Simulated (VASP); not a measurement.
# AlB2Sb3 (I4/mmm) in VASP: notebook

The runs below take AlB2Sb3 through single point, relaxation of cell and atoms, with PBE.

All numbers are computed with VASP 6.6.1; they aren't measurements. Logs are shortened: lines on timing, memory, paths and dates and some standing lists are left out, and cuts for length are marked.

## 1. The cell of the first run

The structure is tetragonal, space group I4/mmm (No. 139). Conventional cell: a = 3.827 Å, b = 3.827 Å, c = 15.505 Å, α = 90.00°, β = 90.00°, γ = 90.00°. Within 3.6 Å of Al (site symmetry 4/mmm) lie 6 Sb at 2.71 to 2.75 Å. Within 3.1 Å of B (site symmetry 4mm) lie 6 Sb at 2.36 to 2.71 Å. Sb (site symmetry 4mm) has 5 B at 2.36 to 2.71 Å and 1 Al at 2.75 Å within 3.1 Å. Within 3.5 Å of Sb (site symmetry 4/mmm) lie 2 B at 2.64 Å and 4 Al at 2.71 Å.

The cell was generated, and may not be a known phase.

## 2. Single point, PBE

The input, INCAR:

```
SYSTEM = AlB2Sb3
PREC = Accurate ; ENCUT = 500
EDIFF = 1E-6 ; ISMEAR = 0
SIGMA = 0.2 ; LREAL = .False.
LASPH = .True. ; NELM = 120
ALGO = Normal ; ISIF = 2
LWAVE = .False. ; LCHARG = .True.
GGA = PE ; LELF = .True.
LVHAR = .True. ; NBANDS = 21
GGA_COMPAT = .False.
```

The input, KPOINTS:

```
regular mesh
0
Gamma
  6 6 6
  0 0 0
```

The input, POSCAR:

```
AlB2Sb3
1.0
   -1.9134230323      1.9134230323      7.7524674549
    1.9134230323     -1.9134230323      7.7524674549
    1.9134230323      1.9134230323     -7.7524674549
Al B Sb
1 2 3
Direct
    0.0000000000      0.0000000000      0.0000000000
    0.3297072817      0.3297072817      0.0000000000
    0.6702927183      0.6702927183      0.0000000000
    0.8225307029      0.8225307029      0.0000000000
    0.1774692971      0.1774692971      0.0000000000
    0.5000000000      0.5000000000      0.0000000000
```

Potentials or basis: VASP PAW PBE potentials, release 64 (Al, B, Sb).

Launch:

```console
cat potpaw_PBE.64/Al/POTCAR potpaw_PBE.64/B/POTCAR potpaw_PBE.64/Sb/POTCAR > POTCAR
mpirun -np 1 vasp_std > vasp.out
```

OUTCAR:

```text
SYSTEM = AlB2Sb3
   PREC = Accurate
   ENCUT = 500
   EDIFF = 1E-6
   ISMEAR = 0
   LREAL = .False.
   LASPH = .True.
   NELM = 120
   ISIF = 2
   GGA = PE

 ion  position               nearest neighbor table
   1  0.000  0.000  0.000-   6 2.71   6 2.71   6 2.71   6 2.71   5 2.75   4 2.75
   2  0.330  0.330  0.000-   5 2.36   6 2.64   4 2.71   4 2.71   4 2.71   4 2.71
   3  0.670  0.670  0.000-   4 2.36   6 2.64   5 2.71   5 2.71   5 2.71   5 2.71
   4  0.823  0.823  0.000-   3 2.36   2 2.71   2 2.71   2 2.71   2 2.71   1 2.75   5 3.52   5 3.52
                             5 3.52   5 3.52
   5  0.177  0.177  0.000-   2 2.36   3 2.71   3 2.71   3 2.71   3 2.71   1 2.75   4 3.52   4 3.52
                             4 3.52   4 3.52
   6  0.500  0.500  0.000-   2 2.64   3 2.64   1 2.71   1 2.71   1 2.71   1 2.71

  LATTYP: Found a body centered tetragonal cell.
 ALAT       =     3.8268460646
 C/A-ratio  =     4.0516223146

  Lattice vectors:

 A1 = (  -1.9134230323,   1.9134230323,   7.7524674549)
 A2 = (   1.9134230323,  -1.9134230323,   7.7524674549)
 A3 = (   1.9134230323,   1.9134230323,  -7.7524674549)

Analysis of symmetry for initial positions (statically):
=====================================================================
 Subroutine PRICEL returns:
 Original cell was already a primitive cell.

 Routine SETGRP: Setting up the symmetry group for a
 body centered tetragonal supercell.

 Subroutine GETGRP returns: Found 16 space group operations
 (whereof 16 operations were pure point group operations)
 out of a pool of 16 trial point group operations.

The static configuration has the point symmetry D_4h.

Analysis of symmetry for dynamics (positions and initial velocities):
=====================================================================
 Subroutine PRICEL returns:
 Original cell was already a primitive cell.

 Routine SETGRP: Setting up the symmetry group for a
 body centered tetragonal supercell.

 Subroutine GETGRP returns: Found 16 space group operations
 (whereof 16 operations were pure point group operations)
 out of a pool of 16 trial point group operations.

The dynamic configuration has the point symmetry D_4h.

 Subroutine INISYM returns: Found 16 space group operations
 (whereof 16 operations are pure point group operations),
 and found     1 'primitive' translations

----------------------------------------------------------------------------------------

                                     Primitive cell

  volume of cell :     113.5330

  direct lattice vectors                    reciprocal lattice vectors
    -1.913423032  1.913423032  7.752467455     0.000000000  0.261311791  0.064495595
     1.913423032 -1.913423032  7.752467455     0.261311791  0.000000000  0.064495595
     1.913423032  1.913423032 -7.752467455     0.261311791  0.261311791  0.000000000

  length of vectors
     8.211158690  8.211158690  8.211158690     0.269153365  0.269153365  0.369550679

  position of ions in fractional coordinates (direct lattice)
     0.000000000  0.000000000  0.000000000
     0.329707282  0.329707282  0.000000000
     0.670292718  0.670292718  0.000000000
     0.822530703  0.822530703  0.000000000
     0.177469297  0.177469297  0.000000000
     0.500000000  0.500000000  0.000000000

  ion indices of the primitive-cell ions
   primitive index   ion index
                 1           1
                 2           2
                 3           3
                 4           4
                 5           5
                 6           6

----------------------------------------------------------------------------------------

 KPOINTS: regular mesh

Automatic generation of k-mesh.
 Grid dimensions read from file:
 generate k-points for:    6    6    6

 Generating k-lattice:

  Cartesian coordinates                     Fractional coordinates (reciprocal lattice)
     0.000000000  0.043551965  0.010749266     0.166666667  0.000000000  0.000000000
     0.043551965  0.000000000  0.010749266     0.000000000  0.166666667  0.000000000
     0.043551965  0.043551965  0.000000000     0.000000000  0.000000000  0.166666667

  Length of vectors
     0.044858894  0.044858894  0.061591780

  Shift w.r.t. Gamma in fractional coordinates (k-lattice)
     0.000000000  0.000000000  0.000000000

 Subroutine IBZKPT returns following result:
 ===========================================

 Found     30 irreducible k-points:

 Following reciprocal coordinates:
            Coordinates               Weight
  0.000000  0.000000  0.000000      1.000000
  0.166667  0.000000  0.000000      8.000000
  0.333333  0.000000 -0.000000      8.000000
  0.500000  0.000000 -0.000000      4.000000
  0.166667  0.166667  0.000000      8.000000
  0.333333  0.166667 -0.000000     16.000000
[... 16 lines left out ...]
 -0.333333 -0.333333  0.166667      8.000000
 -0.166667 -0.333333  0.166667      8.000000
 [... further k-points ...]
   k-points           NKPTS =     30   k-points in BZ     NKDIM =     30   number of bands    NBANDS=     21
   number of dos      NEDOS =    301   number of ions     NIONS =      6
   total plane-waves  NPLWV = 216000
   dimension x,y,z NGX =    60 NGY =   60 NGZ =   60
   dimension x,y,z NGXF=   120 NGYF=  120 NGZF=  120
   ions per type =               1   2   3
   NGX,Y,Z   is equivalent  to a cutoff of  12.15, 12.15, 12.15 a.u.
   NGXF,Y,Z  is equivalent  to a cutoff of  24.30, 24.30, 24.30 a.u.
 SYSTEM =  AlB2Sb3
   PREC   = accura    normal or accurate (medium, high low for compatibility)
   ISTART =      0    job   : 0-new  1-cont  2-samecut
   ICHARG =      2    charge: 1-file 2-atom 10-const
   ISPIN  =      1    spin polarized calculation?
   LNONCOLLINEAR =      F non collinear calculations
   LSORBIT =      F    spin-orbit coupling
   LASPH  =      T    aspherical Exc in radial PAW
   ENCUT  =  500.0 eV  36.75 Ry    6.06 a.u.  14.97 14.97 14.97*2*pi/ulx,y,z
   NELM   =    120;   NELMIN=  2; NELMDL= -5     # of ELM steps
   EDIFF  = 0.1E-05   stopping-criterion for ELM
   LREAL  =      F    real-space projection
   EDIFFG = 0.1E-04   stopping-criterion for IOM
   NSW    =      0    number of steps for IOM
   IBRION =     -1    ionic relax: 0-MD 1-quasi-New 2-CG
   NFREE  =      0    steps in history (QN), initial steepest desc. (CG)
   ISIF   =      2    stress and relaxation
   ISYM   =      2    0-nonsym 1-usesym 2-fastsym
   POTIM  = 0.5000    time-step for ionic-motion
   TEBEG  =    0.0;   TEEND  =   0.0 temperature during run
   PSTRESS=    0.0 pullay stress
   NELECT =      24.0000    total number of electrons
   NUPDOWN=      -1.0000    fix difference up-down
   EMIN   =  10.00;   EMAX   =-10.00  energy-range for DOS
   EFERMI =   0.00;   METHOD = LEGACY
   ISMEAR =     0;   SIGMA  =   0.20  broadening in eV -4-tet -1-fermi 0-gaus
   EFERMI_NEDOS =   21; number of points for ismear=-14 and -15
   IALGO  =     38    algorithm
   IMIX   =      4    mixing-type and parameters
     AMIX     =   0.40;   BMIX     =  1.00
     AMIX_MAG =   1.60;   BMIX_MAG =  1.00
  volume/ion in A,a.u.               =      18.92       127.69
  Fermi-wavevector in a.u.,A,eV,Ry     =   0.975224  1.842907 12.939995  0.951063
  Thomas-Fermi vector in A             =   2.105747
   LORBIT       =      0    0 simple, 1 ext, 2 COOP (PROOUT), +10 PAW based schemes
   GGA     = PE    functional components
   LHFCALC =     F    Hartree Fock is set to
   AEXX    =    0.0000 exact exchange contribution
   IVDW    =     0    specifies the selected vdW correction
   LEPSILON=     F    determine dielectric tensor
   LRPA    =     F    only Hartree local field effects (RPA)
 non-spin polarized calculation
 Gauss-broadening in eV      SIGMA  =   0.20
  energy-cutoff  :      500.00
  volume of cell :      113.53
 maximum number of plane-waves:      2902
   NGX = 29   NGY = 29   NGZ = 29

 number of electron      24.0000000 magnetization

 Free energy of the ion-electron system (eV)
  ---------------------------------------------------
  ext. energy  EPLUGINS =         0.00000000
  ---------------------------------------------------
  free energy    TOTEN  =       -24.61884186 eV

  energy without entropy =      -24.55390573  energy(sigma->0) =      -24.58637380

 E-fermi :   7.7806     XC(G=0): -10.3837

 val. band max:        7.7725886916   @ k =  -0.3333  -0.3333   0.1667
 cond. band min:       7.8737420892   @ k =  -0.3333   0.3333   0.3333
 fundamental gap:      0.1011533976
 Fermi energy:         7.7806342914

 k-point     1 :       0.0000    0.0000    0.0000
  band No.  band energies     occupation
      1      -5.1091      2.00000
      2      -3.1383      2.00000
      3      -2.2321      2.00000
      4       3.0676      2.00000
      5       4.0587      2.00000
      6       5.1274      2.00000
[... 13 lines left out ...]
     20      14.3387      0.00000
     21      14.3387      0.00000

 k-point     2 :       0.1667    0.0000    0.0000
  band No.  band energies     occupation
      1      -4.8272      2.00000
      2      -3.0135      2.00000
      3      -1.8819      2.00000
      4       1.7484      2.00000
      5       2.8196      2.00000
      6       4.7943      2.00000
[... 13 lines left out ...]
     20      13.5362      0.00000
     21      13.5954      0.00000

 k-point     3 :       0.3333    0.0000   -0.0000
  band No.  band energies     occupation
      1      -3.9956      2.00000
      2      -2.5752      2.00000
      3      -1.4615      2.00000
      4       0.3233      2.00000
      5       1.0065      2.00000
      6       3.6311      2.00000
[... 13 lines left out ...]
     20      12.4396      0.00000
     21      12.8375      0.00000
[... 457 lines left out ...]
 k-point    23 :      -0.3333   -0.3333    0.1667
  band No.  band energies     occupation
      1      -4.3556      2.00000
      2      -3.4769      2.00000
      3      -0.8688      2.00000
      4       1.5368      2.00000
      5       2.8553      2.00000
      6       3.4480      2.00000
[... 13 lines left out ...]
     20      13.0429      0.00000
     21      13.0583      0.00000

 k-point    24 :      -0.1667   -0.3333    0.1667
  band No.  band energies     occupation
      1      -4.7118      2.00000
      2      -3.5001      2.00000
      3      -1.2737      2.00000
      4       1.7148      2.00000
      5       3.0059      2.00000
      6       3.6805      2.00000
[... 13 lines left out ...]
     20      13.1709      0.00000
     21      13.1842      0.00000

 [... further k-points ...]

------------------------ aborting loop because EDIFF is reached ----------------------------------------

  FORCE on cell =-STRESS in cart. coord.  units (eV):
  Direction    XX          YY          ZZ          XY          YZ          ZX
  --------------------------------------------------------------------------------------
  -------------------------------------------------------------------------------------
  Total       -0.0524051     -0.0524051      0.3421202      0.0000000      0.0000000      0.0000000
  in kB       -0.7395404     -0.7395404      4.8280005      0.0000000      0.0000000      0.0000000
  external PRESSURE =       1.1163066 kB  Pullay stress =       0.0000000 kB

 VOLUME and BASIS-vectors are now :
 -----------------------------------------------------------------------------
  energy-cutoff  :      500.00
  volume of cell :      113.53
      direct lattice vectors                 reciprocal lattice vectors
    -1.913423032  1.913423032  7.752467455     0.000000000  0.261311791  0.064495595
     1.913423032 -1.913423032  7.752467455     0.261311791  0.000000000  0.064495595
     1.913423032  1.913423032 -7.752467455     0.261311791  0.261311791  0.000000000

 POSITION                                       TOTAL-FORCE (eV/Angst)
 -----------------------------------------------------------------------------------
      0.00000      0.00000      0.00000        -0.000000     -0.000000     -0.000000
      0.00000      0.00000      5.11209         0.000000      0.000000     -0.013752
      0.00000      0.00000     10.39284         0.000000      0.000000      0.013752
      0.00000      0.00000     12.75329        -0.000000     -0.000000      0.008874
      0.00000      0.00000      2.75165        -0.000000     -0.000000     -0.008874
      0.00000      0.00000      7.75247        -0.000000     -0.000000     -0.000000
 -----------------------------------------------------------------------------------
    total drift:                                0.000000     -0.000000      0.000000

  FREE ENERGIE OF THE ION-ELECTRON SYSTEM (eV)
  ---------------------------------------------------
  free  energy   TOTEN  =       -24.6188418634 eV

  energy  without entropy=      -24.5539057285  energy(sigma->0) =      -24.58637380
```

Wall time 4.1 min (1 thread of Intel Xeon 8481C, shared host); peak memory 0.5 GiB.

What came out:

```
Free energy            : -24.6188 eV
Pressure               : 0.1 GPa
Largest force          : 0.014 eV/Å
Band gap on the k mesh : zero (bands 12 and 13 overlap by 3.15 eV)
```

Forces in eV/Å, atoms in the order of the input:
```
Al   0.000  0.000  0.000
B    0.000  0.000 -0.014
B    0.000  0.000  0.014
Sb   0.000  0.000  0.009
Sb   0.000  0.000 -0.009
Sb   0.000  0.000  0.000
```

Caveat: spin-orbit coupling is left out, which moves the levels of the heavy elements.

(Part 1 of 2 ends here.)

The gap in the log of VASP goes by the Fermi energy; the results here count the filled bands.